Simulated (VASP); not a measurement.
# MnI3 (Pm-3m) in VASP: single point with PBE+U

Aim: the single point of MnI3 with PBE+U.

Everything below comes from runs of VASP 6.6.1. Logs are shortened: lines on timing, memory, paths and dates and some standing lists are left out, and cuts for length are marked.

## 1. The cell of the first run

It takes space group Pm-3m (No. 221, cubic). The conventional cell has a = 5.749 Å, b = 5.749 Å, c = 5.749 Å, α = 90.00°, β = 90.00°, γ = 90.00°. Mn (site symmetry m-3m) has 6 I at 2.87 Å within 3.8 Å. Within 3.8 Å of I (site symmetry 4/mmm) lie 2 Mn at 2.87 Å.

## 2. Single point, PBE+U

Input file INCAR:

```
SYSTEM = MnI3
ALGO = Normal ; EDIFF = 1E-6
ENCUT = 500 ; GGA = PE
GGA_COMPAT = .FALSE. ; ISIF = 2
ISMEAR = 0 ; LASPH = .TRUE.
LCHARG = .FALSE. ; LDAU = .TRUE.
LDAUJ = 0 0 ; LDAUL = 2 -1
LDAUPRINT = 1 ; LDAUTYPE = 2
LDAUU = 3.9 0 ; LMAXMIX = 4
LREAL = .FALSE. ; LWAVE = .FALSE.
NBANDS = 25 ; NELM = 200
PREC = Accurate ; SIGMA = 0.05
```

Input file KPOINTS:

```
k-points
0
G
  6 6 6
  0 0 0
```

Input file POSCAR:

```
MnI3
1.0
    5.7493017988      0.0000000000      0.0000000000
    0.0000000000      5.7493017988      0.0000000000
    0.0000000000      0.0000000000      5.7493017988
Mn I
1 3
Direct
    0.0000000000      0.0000000000      0.0000000000
    0.5000000000      0.0000000000      0.0000000000
    0.0000000000      0.0000000000      0.5000000000
    0.0000000000      0.5000000000      0.0000000000
```

Potentials or basis: VASP PAW PBE potentials, release 64 (Mn_pv, I).

Launch:

```bash
cat potpaw_PBE.64/Mn_pv/POTCAR potpaw_PBE.64/I/POTCAR > POTCAR
mpirun -np 1 vasp_std > vasp.out
```

OUTCAR:

```text
SYSTEM = MnI3
   EDIFF = 1E-6
   ENCUT = 500
   GGA = PE
   ISIF = 2
   ISMEAR = 0
   LASPH = .TRUE.
   LREAL = .FALSE.
   NELM = 200
   PREC = Accurate

 ion  position               nearest neighbor table
   1  0.000  0.000  0.000-   2 2.87   3 2.87   4 2.87   3 2.87   4 2.87   2 2.87
   2  0.500  0.000  0.000-   1 2.87   1 2.87
   3  0.000  0.000  0.500-   1 2.87   1 2.87
   4  0.000  0.500  0.000-   1 2.87   1 2.87

  LATTYP: Found a simple cubic cell.
 ALAT       =     5.7493017988

  Lattice vectors:

 A1 = (   5.7493017988,   0.0000000000,   0.0000000000)
 A2 = (   0.0000000000,   5.7493017988,   0.0000000000)
 A3 = (   0.0000000000,   0.0000000000,   5.7493017988)

Analysis of symmetry for initial positions (statically):
=====================================================================
 Subroutine PRICEL returns:
 Original cell was already a primitive cell.

 Routine SETGRP: Setting up the symmetry group for a
 simple cubic supercell.

 Subroutine GETGRP returns: Found 48 space group operations
 (whereof 48 operations were pure point group operations)
 out of a pool of 48 trial point group operations.

The static configuration has the point symmetry O_h .

Analysis of symmetry for dynamics (positions and initial velocities):
=====================================================================
 Subroutine PRICEL returns:
 Original cell was already a primitive cell.

 Routine SETGRP: Setting up the symmetry group for a
 simple cubic supercell.

 Subroutine GETGRP returns: Found 48 space group operations
 (whereof 48 operations were pure point group operations)
 out of a pool of 48 trial point group operations.

The dynamic configuration has the point symmetry O_h .

 Subroutine INISYM returns: Found 48 space group operations
 (whereof 48 operations are pure point group operations),
 and found     1 'primitive' translations

----------------------------------------------------------------------------------------

                                     Primitive cell

  volume of cell :     190.0401

  direct lattice vectors                    reciprocal lattice vectors
     5.749301799  0.000000000  0.000000000     0.173934164  0.000000000  0.000000000
     0.000000000  5.749301799  0.000000000     0.000000000  0.173934164  0.000000000
     0.000000000  0.000000000  5.749301799     0.000000000  0.000000000  0.173934164

  length of vectors
     5.749301799  5.749301799  5.749301799     0.173934164  0.173934164  0.173934164

  position of ions in fractional coordinates (direct lattice)
     0.000000000  0.000000000  0.000000000
     0.500000000  0.000000000  0.000000000
     0.000000000  0.000000000  0.500000000
     0.000000000  0.500000000  0.000000000

  ion indices of the primitive-cell ions
   primitive index   ion index
                 1           1
                 2           2
                 3           3
                 4           4

----------------------------------------------------------------------------------------

 KPOINTS: k-points

Automatic generation of k-mesh.
 Grid dimensions read from file:
 generate k-points for:    6    6    6

 Generating k-lattice:

  Cartesian coordinates                     Fractional coordinates (reciprocal lattice)
     0.028989027  0.000000000  0.000000000     0.166666667  0.000000000  0.000000000
     0.000000000  0.028989027  0.000000000     0.000000000  0.166666667  0.000000000
[... 37 lines left out ...]
   total plane-waves  NPLWV =  74088
   dimension x,y,z NGX =    42 NGY =   42 NGZ =   42
   dimension x,y,z NGXF=    84 NGYF=   84 NGZF=   84
   ions per type =               1   3
   NGX,Y,Z   is equivalent  to a cutoff of  12.14, 12.14, 12.14 a.u.
   NGXF,Y,Z  is equivalent  to a cutoff of  24.29, 24.29, 24.29 a.u.
 SYSTEM =  MnI3
   PREC   = accura    normal or accurate (medium, high low for compatibility)
   ISTART =      0    job   : 0-new  1-cont  2-samecut
   ICHARG =      2    charge: 1-file 2-atom 10-const
   ISPIN  =      1    spin polarized calculation?
   LNONCOLLINEAR =      F non collinear calculations
   LSORBIT =      F    spin-orbit coupling
   LASPH  =      T    aspherical Exc in radial PAW
   ENCUT  =  500.0 eV  36.75 Ry    6.06 a.u.  10.48 10.48 10.48*2*pi/ulx,y,z
   NELM   =    200;   NELMIN=  2; NELMDL= -5     # of ELM steps
   EDIFF  = 0.1E-05   stopping-criterion for ELM
   LREAL  =      F    real-space projection
   EDIFFG = 0.1E-04   stopping-criterion for IOM
   NSW    =      0    number of steps for IOM
   IBRION =     -1    ionic relax: 0-MD 1-quasi-New 2-CG
   NFREE  =      0    steps in history (QN), initial steepest desc. (CG)
   ISIF   =      2    stress and relaxation
   ISYM   =      2    0-nonsym 1-usesym 2-fastsym
   POTIM  = 0.5000    time-step for ionic-motion
   TEBEG  =    0.0;   TEEND  =   0.0 temperature during run
   PSTRESS=    0.0 pullay stress
   NELECT =      34.0000    total number of electrons
   NUPDOWN=      -1.0000    fix difference up-down
   EMIN   =  10.00;   EMAX   =-10.00  energy-range for DOS
   EFERMI =   0.00;   METHOD = LEGACY
   ISMEAR =     0;   SIGMA  =   0.05  broadening in eV -4-tet -1-fermi 0-gaus
   EFERMI_NEDOS =   21; number of points for ismear=-14 and -15
   IALGO  =     38    algorithm
   IMIX   =      4    mixing-type and parameters
     AMIX     =   0.40;   BMIX     =  1.00
     AMIX_MAG =   1.60;   BMIX_MAG =  1.00
  volume/ion in A,a.u.               =      47.51       320.61
  Fermi-wavevector in a.u.,A,eV,Ry     =   0.922471  1.743217 11.577914  0.850953
  Thomas-Fermi vector in A             =   2.048001
   LORBIT       =      0    0 simple, 1 ext, 2 COOP (PROOUT), +10 PAW based schemes
 LDA+U is selected, type is set to LDAUTYPE =  2
   angular momentum for each species LDAUL =     2   -1
   U (eV)           for each species LDAUU =   3.9  0.0
   J (eV)           for each species LDAUJ =   0.0  0.0
   GGA     = PE    functional components
   LHFCALC =     F    Hartree Fock is set to
   AEXX    =    0.0000 exact exchange contribution
   IVDW    =     0    specifies the selected vdW correction
   LEPSILON=     F    determine dielectric tensor
   LRPA    =     F    only Hartree local field effects (RPA)
 non-spin polarized calculation
 Gauss-broadening in eV      SIGMA  =   0.05
  energy-cutoff  :      500.00
  volume of cell :      190.04
 maximum number of plane-waves:      4837
 NGX is ok and might be reduce to    42

atom =   1  type =  1  l = 2

 onsite density matrix

spin component  1

  0.7782  0.0000 -0.0000 -0.0000 -0.0000
  0.0000  0.7782 -0.0000 -0.0000  0.0000
 -0.0000 -0.0000  0.1038 -0.0000 -0.0000
 -0.0000 -0.0000 -0.0000  0.7782  0.0000
 -0.0000  0.0000 -0.0000  0.0000  0.1038

spin component  2

  0.7782  0.0000 -0.0000 -0.0000 -0.0000
  0.0000  0.7782 -0.0000 -0.0000  0.0000
 -0.0000 -0.0000  0.1038 -0.0000 -0.0000
 -0.0000 -0.0000 -0.0000  0.7782  0.0000
 -0.0000  0.0000 -0.0000  0.0000  0.1038

 occupancies and eigenvectors

  o =  0.1038  v =  0.0000 -0.0000  1.0000  0.0000 -0.0086  0.0000  0.0000  0.0000  0.0000  0.0000      0.0000  0.0000  0.0000  0.0000  0.0000  0.0000  0.0000  0.0000  0.0000  0.0000
  o =  0.1038  v =  0.0000  0.0000  0.0000  0.0000  0.0000  0.0000 -0.0000  1.0000  0.0000 -0.0086      0.0000  0.0000  0.0000  0.0000  0.0000  0.0000  0.0000  0.0000  0.0000  0.0000
  o =  0.1038  v =  0.0000  0.0000 -0.0086 -0.0000 -1.0000  0.0000  0.0000  0.0000  0.0000  0.0000      0.0000  0.0000  0.0000  0.0000  0.0000  0.0000  0.0000  0.0000  0.0000  0.0000
  o =  0.1038  v =  0.0000  0.0000  0.0000  0.0000  0.0000  0.0000  0.0000 -0.0086 -0.0000 -1.0000      0.0000  0.0000  0.0000  0.0000  0.0000  0.0000  0.0000  0.0000  0.0000  0.0000
  o =  0.7782  v =  1.0000  0.0000  0.0000  0.0000  0.0000  0.0000  0.0000  0.0000  0.0000  0.0000      0.0000  0.0000  0.0000  0.0000  0.0000  0.0000  0.0000  0.0000  0.0000  0.0000
  o =  0.7782  v =  0.0000  0.0000  0.0000  0.0000  0.0000  1.0000  0.0000  0.0000  0.0000  0.0000      0.0000  0.0000  0.0000  0.0000  0.0000  0.0000  0.0000  0.0000  0.0000  0.0000
  o =  0.7782  v =  0.0000  0.0000  0.0000  0.0000  0.0000  0.0000 -0.9999 -0.0000 -0.0103 -0.0000      0.0000  0.0000  0.0000  0.0000  0.0000  0.0000  0.0000  0.0000  0.0000  0.0000
  o =  0.7782  v =  0.0000 -0.9999 -0.0000 -0.0103 -0.0000  0.0000  0.0000  0.0000  0.0000  0.0000      0.0000  0.0000  0.0000  0.0000  0.0000  0.0000  0.0000  0.0000  0.0000  0.0000
  o =  0.7782  v =  0.0000  0.0000  0.0000  0.0000  0.0000  0.0000 -0.0103 -0.0000  0.9999  0.0000      0.0000  0.0000  0.0000  0.0000  0.0000  0.0000  0.0000  0.0000  0.0000  0.0000
  o =  0.7782  v =  0.0000 -0.0103 -0.0000  0.9999  0.0000  0.0000  0.0000  0.0000  0.0000  0.0000      0.0000  0.0000  0.0000  0.0000  0.0000  0.0000  0.0000  0.0000  0.0000  0.0000

 number of electron      33.9999986 magnetization

 Free energy of the ion-electron system (eV)
  ---------------------------------------------------
  ext. energy  EPLUGINS =         0.00000000
  ---------------------------------------------------
  free energy    TOTEN  =        -7.85355874 eV

  energy without entropy =       -7.82776573  energy(sigma->0) =       -7.84066224

 E-fermi :   0.3610     XC(G=0):  -7.0309

 val. band max:        0.3596694041   @ k =   0.3333   0.3333   0.0000
 cond. band min:       0.3902672498   @ k =   0.5000   0.1667   0.1667
 fundamental gap:      0.0305978457
 Fermi energy:         0.3609538047

 k-point     1 :       0.0000    0.0000    0.0000
  band No.  band energies     occupation
      1     -46.5887      2.00000
      2     -46.5886      2.00000
      3     -46.5886      2.00000
      4     -11.6030      2.00000
      5     -10.8132      2.00000
      6     -10.8132      2.00000
[... 549 lines left out ...]
     24       5.7480      0.00000
     25       9.0566      0.00000

------------------------ aborting loop because EDIFF is reached ----------------------------------------

  FORCE on cell =-STRESS in cart. coord.  units (eV):
  Direction    XX          YY          ZZ          XY          YZ          ZX
  --------------------------------------------------------------------------------------
  -------------------------------------------------------------------------------------
  Total       -3.0685530     -3.0685530     -3.0685530      0.0000000      0.0000000      0.0000000
  in kB      -25.8701469    -25.8701469    -25.8701469      0.0000000      0.0000000      0.0000000
  external PRESSURE =     -25.8701469 kB  Pullay stress =       0.0000000 kB

 VOLUME and BASIS-vectors are now :
 -----------------------------------------------------------------------------
  energy-cutoff  :      500.00
  volume of cell :      190.04
      direct lattice vectors                 reciprocal lattice vectors
     5.749301799  0.000000000  0.000000000     0.173934164  0.000000000  0.000000000
     0.000000000  5.749301799  0.000000000     0.000000000  0.173934164  0.000000000
     0.000000000  0.000000000  5.749301799     0.000000000  0.000000000  0.173934164

 POSITION                                       TOTAL-FORCE (eV/Angst)
 -----------------------------------------------------------------------------------
      0.00000      0.00000      0.00000         0.000000      0.000000      0.000000
      2.87465      0.00000      0.00000         0.000000      0.000000      0.000000
      0.00000      0.00000      2.87465         0.000000      0.000000      0.000000
      0.00000      2.87465      0.00000         0.000000      0.000000      0.000000
 -----------------------------------------------------------------------------------
    total drift:                                0.000000     -0.000000     -0.000000

  FREE ENERGIE OF THE ION-ELECTRON SYSTEM (eV)
  ---------------------------------------------------
  free  energy   TOTEN  =        -7.8535587435 eV

  energy  without entropy=       -7.8277657336  energy(sigma->0) =       -7.84066224
```

It took 3.2 min on 1 thread of Intel Xeon 8259CL, shared host; peak memory 0.3 GiB.

Results:

| Quantity | Value |
| --- | --- |
| Free energy | -7.8536 eV |
| Pressure | -2.6 GPa |
| Band gap on the k mesh | zero (bands 17 and 18 overlap by 0.46 eV) |

Levels at points of the mesh, in eV from the Fermi level:
| k point | band 13 | band 14 | band 15 | band 16 | band 17 | band 18 | band 19 | band 20 | band 21 | band 22 |
| --- | --- | --- | --- | --- | --- | --- | --- | --- | --- | --- |
| (0.00, 0.00, 0.00) | -0.62 | -0.62 | -0.62 | -0.25 | -0.25 | -0.25 | 1.92 | 1.92 | 2.19 | 5.00 |
| (0.50, 0.00, 0.00) | -0.79 | -0.69 | -0.39 | -0.39 | 0.04 | 0.04 | 1.92 | 1.99 | 5.30 | 6.32 |
| (0.50, 0.50, 0.00) | -1.09 | -1.09 | -0.07 | 0.05 | 0.05 | 0.20 | 1.94 | 3.58 | 6.15 | 6.15 |
| (0.50, 0.50, 0.50) | -0.07 | -0.07 | -0.07 | 0.21 | 0.21 | 0.21 | 3.58 | 3.58 | 5.38 | 5.38 |

Eigenvalues of the final occupation matrices:
```tsv
site	spin	trace	eigenvalues
site 1 d	1	2.54	0.10 0.10 0.78 0.78 0.78
site 1 d	2	2.54	0.10 0.10 0.78 0.78 0.78
```

Caveat: spin-orbit coupling is left out, which moves the levels of the heavy elements; the run has no spin polarisation; U without spin polarisation on a metal has little footing. Spin polarisation is off, so any magnetic state and its effect on volume and gap are missing.

The gap in the log of VASP goes by the Fermi energy; the results here count the filled bands.